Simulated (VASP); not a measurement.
Al17N16 (a cell with a defect), 33 atoms in the cell. The cell holds a defect, 33 atoms: a = 7.627 Å, b = 7.627 Å, c = 7.627 Å, α = 109.47°, β = 109.47°, γ = 109.47°. 

```yaml
Program: VASP 6.6.1
Task: single point
Functional: PBE
Potentials_or_basis: VASP PAW PBE potentials, release 64 (Al, N)
Cutoff: 520 eV
k_mesh: 2 × 2 × 2, shifted
Occupations: gaussian, width 0.02 eV
Spin: no spin polarisation
Dipole_correction: no
Further_INCAR_settings: LREAL = Auto; ALGO = Normal; EDIFF = 1e-06; NBANDS = 88
```

Potentials or basis: VASP PAW PBE potentials, release 64 (Al, N).

Run with:

```bash
$ cat potpaw_PBE.64/Al/POTCAR potpaw_PBE.64/N/POTCAR > POTCAR
$ mpirun -np 1 vasp_std > vasp.out
```

Hardware: 1 thread of Intel(R) Xeon(R) Platinum 8559C (Emerald Rapids), with other jobs on the host.

Problem. How long does it take, and how much memory?

Solution. Wall time 3.1 min on 1 thread of Intel(R) Xeon(R) Platinum 8559C (Emerald Rapids) (shared host), peak memory 0.48 GiB. Counts: scf iterations 15, k points 4.
